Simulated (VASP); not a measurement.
# NaCl (Fm-3m) in VASP: notebook

The runs below take NaCl through single point, with PBE.

Everything below comes from runs of VASP 6.6.1. Logs are shortened: lines on timing, memory, paths and dates and some standing lists are left out, and cuts for length are marked.

### 1 The cell of the first run

Symmetry: Fm-3m, No. 225, cubic system. Conventional cell: a = 5.694 Å, b = 5.694 Å, c = 5.694 Å, α = 90.00°, β = 90.00°, γ = 90.00°. Within 3.8 Å of Na (site symmetry m-3m) lie 6 Cl at 2.85 Å. Cl (site symmetry m-3m) has 6 Na at 2.85 Å within 3.8 Å.

### 2 Single point, PBE

INCAR reads:

```
PREC = Accurate ; ENCUT = 500
EDIFF = 1E-6 ; ISMEAR = 0
SIGMA = 0.01 ; LREAL = False
LASPH = True ; NELM = 120
ALGO = Normal ; ISIF = 2
LWAVE = False ; LCHARG = True
GGA = PE ; LELF = True
LVHAR = True ; NBANDS = 14
GGA_COMPAT = False
```

KPOINTS reads:

```
Automatic mesh
0
Gamma
  8 8 8
```

POSCAR reads:

```
NaCl
1.0
    0.0000000000      2.8470933503      2.8470933503
    2.8470933503      0.0000000000      2.8470933503
    2.8470933503      2.8470933503      0.0000000000
Na Cl
1 1
Direct
    0.0000000000      0.0000000000      0.0000000000
    0.5000000000      0.5000000000      0.5000000000
```

Potentials or basis: VASP PAW PBE potentials, release 64 (Na_pv, Cl).

Started as:

```
$ cat potpaw_PBE.64/Na_pv/POTCAR potpaw_PBE.64/Cl/POTCAR > POTCAR
$ mpirun -np 1 vasp_std > vasp.out
```

OUTCAR:

```text
PREC = Accurate
   ENCUT = 500
   EDIFF = 1E-6
   ISMEAR = 0
   LREAL = False
   LASPH = True
   NELM = 120
   ISIF = 2
   GGA = PE

 ion  position               nearest neighbor table
   1  0.000  0.000  0.000-
   2  0.500  0.500  0.500-

  LATTYP: Found a face centered cubic cell.
 ALAT       =     5.6941867006

  Lattice vectors:

 A1 = (   0.0000000000,   2.8470933503,   2.8470933503)
 A2 = (   2.8470933503,   0.0000000000,   2.8470933503)
 A3 = (   2.8470933503,   2.8470933503,   0.0000000000)

Analysis of symmetry for initial positions (statically):
=====================================================================
 Subroutine PRICEL returns:
 Original cell was already a primitive cell.

 Routine SETGRP: Setting up the symmetry group for a
 face centered cubic supercell.

 Subroutine GETGRP returns: Found 48 space group operations
 (whereof 48 operations were pure point group operations)
 out of a pool of 48 trial point group operations.

The static configuration has the point symmetry O_h .

Analysis of symmetry for dynamics (positions and initial velocities):
=====================================================================
 Subroutine PRICEL returns:
 Original cell was already a primitive cell.

 Routine SETGRP: Setting up the symmetry group for a
 face centered cubic supercell.

 Subroutine GETGRP returns: Found 48 space group operations
 (whereof 48 operations were pure point group operations)
 out of a pool of 48 trial point group operations.

The dynamic configuration has the point symmetry O_h .

 Subroutine INISYM returns: Found 48 space group operations
 (whereof 48 operations are pure point group operations),
 and found     1 'primitive' translations

----------------------------------------------------------------------------------------

                                     Primitive cell

  volume of cell :      46.1567

  direct lattice vectors                    reciprocal lattice vectors
     0.000000000  2.847093350  2.847093350    -0.175617705  0.175617705  0.175617705
     2.847093350  0.000000000  2.847093350     0.175617705 -0.175617705  0.175617705
     2.847093350  2.847093350  0.000000000     0.175617705  0.175617705 -0.175617705

  length of vectors
     4.026398029  4.026398029  4.026398029     0.304178788  0.304178788  0.304178788

  position of ions in fractional coordinates (direct lattice)
     0.000000000  0.000000000  0.000000000
     0.500000000  0.500000000  0.500000000

  ion indices of the primitive-cell ions
   primitive index   ion index
                 1           1
                 2           2

----------------------------------------------------------------------------------------

 KPOINTS: Automatic mesh

Automatic generation of k-mesh.
 Grid dimensions read from file:
 generate k-points for:    8    8    8

 Generating k-lattice:

  Cartesian coordinates                     Fractional coordinates (reciprocal lattice)
    -0.021952213  0.021952213  0.021952213     0.125000000  0.000000000  0.000000000
     0.021952213 -0.021952213  0.021952213     0.000000000  0.125000000  0.000000000
     0.021952213  0.021952213 -0.021952213     0.000000000  0.000000000  0.125000000

  Length of vectors
     0.038022348  0.038022348  0.038022348

  Shift w.r.t. Gamma in fractional coordinates (k-lattice)
     0.000000000  0.000000000  0.000000000

 Subroutine IBZKPT returns following result:
 ===========================================

 Found     29 irreducible k-points:

 Following reciprocal coordinates:
            Coordinates               Weight
  0.000000  0.000000  0.000000      1.000000
  0.125000  0.000000  0.000000      8.000000
  0.250000  0.000000  0.000000      8.000000
  0.375000  0.000000  0.000000      8.000000
  0.500000  0.000000  0.000000      4.000000
  0.125000  0.125000  0.000000      6.000000
[... 16 lines left out ...]
  0.500000  0.250000  0.125000     48.000000
 -0.375000  0.250000  0.125000     24.000000
 [... further k-points ...]
   k-points           NKPTS =     29   k-points in BZ     NKDIM =     29   number of bands    NBANDS=     14
   number of dos      NEDOS =    301   number of ions     NIONS =      2
   total plane-waves  NPLWV =  27000
   dimension x,y,z NGX =    30 NGY =   30 NGZ =   30
   dimension x,y,z NGXF=    60 NGYF=   60 NGZF=   60
   ions per type =               1   1
   NGX,Y,Z   is equivalent  to a cutoff of  12.39, 12.39, 12.39 a.u.
   NGXF,Y,Z  is equivalent  to a cutoff of  24.77, 24.77, 24.77 a.u.
 SYSTEM =  unknown system
   PREC   = accura    normal or accurate (medium, high low for compatibility)
   ISTART =      0    job   : 0-new  1-cont  2-samecut
   ICHARG =      2    charge: 1-file 2-atom 10-const
   ISPIN  =      1    spin polarized calculation?
   LNONCOLLINEAR =      F non collinear calculations
   LSORBIT =      F    spin-orbit coupling
   LASPH  =      T    aspherical Exc in radial PAW
   ENCUT  =  500.0 eV  36.75 Ry    6.06 a.u.   7.34  7.34  7.34*2*pi/ulx,y,z
   NELM   =    120;   NELMIN=  2; NELMDL= -5     # of ELM steps
   EDIFF  = 0.1E-05   stopping-criterion for ELM
   LREAL  =      F    real-space projection
   EDIFFG = 0.1E-04   stopping-criterion for IOM
   NSW    =      0    number of steps for IOM
   IBRION =     -1    ionic relax: 0-MD 1-quasi-New 2-CG
   NFREE  =      0    steps in history (QN), initial steepest desc. (CG)
   ISIF   =      2    stress and relaxation
   ISYM   =      2    0-nonsym 1-usesym 2-fastsym
   POTIM  = 0.5000    time-step for ionic-motion
   TEBEG  =    0.0;   TEEND  =   0.0 temperature during run
   PSTRESS=    0.0 pullay stress
   NELECT =      14.0000    total number of electrons
   NUPDOWN=      -1.0000    fix difference up-down
   EMIN   =  10.00;   EMAX   =-10.00  energy-range for DOS
   EFERMI =   0.00;   METHOD = LEGACY
   ISMEAR =     0;   SIGMA  =   0.01  broadening in eV -4-tet -1-fermi 0-gaus
   EFERMI_NEDOS =   21; number of points for ismear=-14 and -15
   IALGO  =     38    algorithm
   IMIX   =      4    mixing-type and parameters
     AMIX     =   0.40;   BMIX     =  1.00
     AMIX_MAG =   1.60;   BMIX_MAG =  1.00
  volume/ion in A,a.u.               =      23.08       155.74
  Fermi-wavevector in a.u.,A,eV,Ry     =   1.099949  2.078602 16.461517  1.209887
  Thomas-Fermi vector in A             =   2.236352
   LORBIT       =      0    0 simple, 1 ext, 2 COOP (PROOUT), +10 PAW based schemes
   GGA     = PE    functional components
   LHFCALC =     F    Hartree Fock is set to
   AEXX    =    0.0000 exact exchange contribution
   IVDW    =     0    specifies the selected vdW correction
   LEPSILON=     F    determine dielectric tensor
   LRPA    =     F    only Hartree local field effects (RPA)
 non-spin polarized calculation
 Gauss-broadening in eV      SIGMA  =   0.01
  energy-cutoff  :      500.00
  volume of cell :       46.16
 maximum number of plane-waves:      1211
 NGX is ok and might be reduce to    30

 number of electron      13.9999992 magnetization

 Free energy of the ion-electron system (eV)
  ---------------------------------------------------
  ext. energy  EPLUGINS =         0.00000000
  ---------------------------------------------------
  free energy    TOTEN  =        -6.77768026 eV

  energy without entropy =       -6.77768026  energy(sigma->0) =       -6.77768026

 E-fermi :  -0.8213     XC(G=0):  -8.0445

 val. band max:       -0.8939969215   @ k =   0.0000   0.0000   0.0000
 cond. band min:       4.1042537896   @ k =   0.0000   0.0000   0.0000
 fundamental gap:      4.9982507111
 Fermi energy:        -0.8213139487

 k-point     1 :       0.0000    0.0000    0.0000
  band No.  band energies     occupation
      1     -21.7698      2.00000
      2     -21.7698      2.00000
      3     -21.7698      2.00000
      4     -13.4902      2.00000
      5      -0.8940      2.00000
      6      -0.8940      2.00000
      7      -0.8940      2.00000
      8       4.1043      0.00000
      9      10.1951      0.00000
     10      10.1951      0.00000
     11      10.1951      0.00000
     12      12.3190      0.00000
     13      12.3190      0.00000
     14      13.8780      0.00000

 k-point     2 :       0.1250    0.0000    0.0000
  band No.  band energies     occupation
      1     -21.7735      2.00000
      2     -21.7701      2.00000
      3     -21.7701      2.00000
      4     -13.4470      2.00000
      5      -1.2460      2.00000
      6      -0.9322      2.00000
      7      -0.9322      2.00000
      8       4.5883      0.00000
      9       9.6496      0.00000
     10      10.3794      0.00000
     11      10.3794      0.00000
     12      12.0454      0.00000
     13      12.0454      0.00000
     14      14.7492      0.00000

 k-point     3 :       0.2500    0.0000    0.0000
  band No.  band energies     occupation
      1     -21.7826      2.00000
      2     -21.7707      2.00000
      3     -21.7707      2.00000
      4     -13.3400      2.00000
      5      -1.9419      2.00000
      6      -1.0216      2.00000
      7      -1.0216      2.00000
      8       5.5611      0.00000
      9       9.0493      0.00000
     10      10.4444      0.00000
     11      10.4444      0.00000
     12      12.2527      0.00000
     13      12.2527      0.00000
     14      14.4946      0.00000

 k-point     4 :       0.3750    0.0000    0.0000
  band No.  band energies     occupation
      1     -21.7915      2.00000
      2     -21.7714      2.00000
      3     -21.7714      2.00000
      4     -13.2288      2.00000
      5      -2.5165      2.00000
      6      -1.1074      2.00000
      7      -1.1074      2.00000
      8       6.1983      0.00000
      9       9.1792      0.00000
     10      10.1467      0.00000
     11      10.1467      0.00000
     12      13.5802      0.00000
     13      13.5802      0.00000
     14      13.9983      0.00000

 k-point     5 :       0.5000    0.0000    0.0000
  band No.  band energies     occupation
      1     -21.7952      2.00000
      2     -21.7717      2.00000
      3     -21.7717      2.00000
      4     -13.1815      2.00000
      5      -2.7326      2.00000
      6      -1.1419      2.00000
      7      -1.1419      2.00000
      8       6.3272      0.00000
      9       9.4977      0.00000
     10      10.0071      0.00000
     11      10.0071      0.00000
[... 276 lines left out ...]
 k-point    22 :       0.3750    0.2500    0.1250
  band No.  band energies     occupation
      1     -21.7839      2.00000
      2     -21.7746      2.00000
      3     -21.7718      2.00000
      4     -13.2696      2.00000
      5      -2.0828      2.00000
      6      -1.3352      2.00000
      7      -1.1310      2.00000
      8       6.3909      0.00000
      9       8.4474      0.00000
     10       9.5642      0.00000
     11      11.1854      0.00000
     12      11.6047      0.00000
     13      13.7541      0.00000
     14      16.8954      0.00000

 k-point    23 :       0.5000    0.2500    0.1250
  band No.  band energies     occupation
      1     -21.7883      2.00000
      2     -21.7765      2.00000
      3     -21.7729      2.00000
      4     -13.1865      2.00000
      5      -2.3586      2.00000
      6      -1.5436      2.00000
      7      -1.2325      2.00000
      8       7.1570      0.00000
      9       8.5702      0.00000
     10       8.9840      0.00000
     11      10.9107      0.00000
     12      12.7124      0.00000
     13      14.9809      0.00000
     14      15.4731      0.00000

 k-point    24 :      -0.3750    0.2500    0.1250
  band No.  band energies     occupation
      1     -21.7902      2.00000
      2     -21.7769      2.00000
      3     -21.7736      2.00000
      4     -13.1514      2.00000
      5      -2.4694      2.00000
      6      -1.6172      2.00000
      7      -1.2832      2.00000
      8       7.3615      0.00000
      9       8.5169      0.00000
     10       9.2549      0.00000
     11      10.7313      0.00000
     12      13.3072      0.00000
     13      14.5292      0.00000
     14      15.5805      0.00000

 [... further k-points ...]
[... 5 lines left out ...]
  --------------------------------------------------------------------------------------
  -------------------------------------------------------------------------------------
  Total       -0.0085923     -0.0085923     -0.0085923      0.0000000      0.0000000      0.0000000
  in kB       -0.2982518     -0.2982518     -0.2982518      0.0000000      0.0000000      0.0000000
  external PRESSURE =      -0.2982518 kB  Pullay stress =       0.0000000 kB

 VOLUME and BASIS-vectors are now :
 -----------------------------------------------------------------------------
  energy-cutoff  :      500.00
  volume of cell :       46.16
      direct lattice vectors                 reciprocal lattice vectors
     0.000000000  2.847093350  2.847093350    -0.175617705  0.175617705  0.175617705
     2.847093350  0.000000000  2.847093350     0.175617705 -0.175617705  0.175617705
     2.847093350  2.847093350  0.000000000     0.175617705  0.175617705 -0.175617705

 POSITION                                       TOTAL-FORCE (eV/Angst)
 -----------------------------------------------------------------------------------
      0.00000      0.00000      0.00000         0.000000     -0.000000     -0.000000
      2.84709      2.84709      2.84709        -0.000000      0.000000      0.000000
 -----------------------------------------------------------------------------------
    total drift:                                0.000000      0.000000      0.000000

  FREE ENERGIE OF THE ION-ELECTRON SYSTEM (eV)
  ---------------------------------------------------
  free  energy   TOTEN  =        -6.7776802594 eV

  energy  without entropy=       -6.7776802594  energy(sigma->0) =       -6.77768026
```

It took 22 s on 1 thread of Intel Xeon 8481C, shared host; peak memory 0.16 GiB.

What came out:

| Item | Value |
| --- | --- |
| Free energy | -6.7777 eV |
| Pressure | 0.0 GPa |
| Band gap on the k mesh | 5.00 eV |

Levels at points of the mesh, in eV from the valence-band top:
```tsv
k point	band 5	band 6	band 7	band 8	band 9	band 10
(0.00, 0.00, 0.00)	0.00	0.00	0.00	5.00	11.09	11.09
(0.50, 0.00, 0.00)	-1.84	-0.25	-0.25	7.22	10.39	10.90
(0.50, 0.50, 0.00)	-1.58	-0.57	-0.57	7.45	8.10	11.12
```

### 3 Single point, PBE

INCAR reads:

```
SYSTEM = NaCl
PREC = Accurate ; ENCUT = 500
EDIFF = 1E-6 ; ISMEAR = 0
SIGMA = 0.01 ; LREAL = Auto
LASPH = .True. ; NELM = 120
ALGO = Normal ; ISIF = 2
LWAVE = .False. ; LCHARG = .False.
GGA = PE ; NBANDS = 134
GGA_COMPAT = .False.
```

KPOINTS reads:

```
Automatic mesh
0
Gamma
  2 2 2
  0.5 0.5 0.5
```

POSCAR reads:

```
NaCl
1.0
    5.6941867005      5.6941867005     -5.6941867005
   -5.6941867005     -5.6941867005     -5.6941867005
   -5.6941867005      5.6941867005      5.6941867005
Na Cl
16 16
Direct
    0.2500000000      0.7500000000      0.0000000000
    0.5000000000      0.5000000000      0.0000000000
    0.7500000000      0.2500000000      0.0000000000
    0.7500000000      0.7500000000      0.5000000000
    0.0000000000      0.7500000000      0.2500000000
    0.2500000000      0.5000000000      0.2500000000
    0.5000000000      0.2500000000      0.2500000000
    0.7500000000      0.0000000000      0.2500000000
    0.0000000000      0.0000000000      0.0000000000
    0.5000000000      0.7500000000      0.7500000000
    0.7500000000      0.5000000000      0.7500000000
    0.0000000000      0.5000000000      0.5000000000
    0.2500000000      0.2500000000      0.5000000000
    0.5000000000      0.0000000000      0.5000000000
    0.0000000000      0.2500000000      0.7500000000
    0.2500000000      0.0000000000      0.7500000000
    0.2500000000      0.2500000000      0.0000000000
    0.5000000000      0.0000000000      0.0000000000
    0.7500000000      0.7500000000      0.0000000000
    0.7500000000      0.2500000000      0.5000000000
    0.0000000000      0.2500000000      0.2500000000
    0.2500000000      0.0000000000      0.2500000000
    0.5000000000      0.7500000000      0.2500000000
    0.7500000000      0.5000000000      0.2500000000
    0.0000000000      0.5000000000      0.0000000000
    0.5000000000      0.2500000000      0.7500000000
    0.7500000000      0.0000000000      0.7500000000
    0.0000000000      0.0000000000      0.5000000000
    0.2500000000      0.7500000000      0.5000000000
    0.5000000000      0.5000000000      0.5000000000
    0.0000000000      0.7500000000      0.7500000000
    0.2500000000      0.5000000000      0.7500000000
```

Potentials or basis: VASP PAW PBE potentials, release 64 (Na_pv, Cl).

Started as:

```
$ cat potpaw_PBE.64/Na_pv/POTCAR potpaw_PBE.64/Cl/POTCAR > POTCAR
$ mpirun -np 1 vasp_std > vasp.out
```

Wall time 6.2 min (1 thread of Intel Xeon 8481C, shared host); peak memory 0.74 GiB.

The run converged. Its results:

| Quantity | Value |
| --- | --- |
| Free energy | -108.4514 eV |
| Pressure | 0.0 GPa |
| Band gap on the k mesh | 5.73 eV |

Levels at points of the mesh, in eV from the valence-band top:
```tsv
k point	band 108	band 109	band 110	band 111	band 112	band 113	band 114	band 115	band 116	band 117
(0.25, 0.25, 0.25)	-0.04	-0.04	-0.04	-0.04	-0.04	6.55	6.55	6.55	6.55	8.18
```

Caveat: a shifted mesh leaves out Γ, where band edges can lie. A hybrid or GW would open this gap; PBE tends to underestimate it.
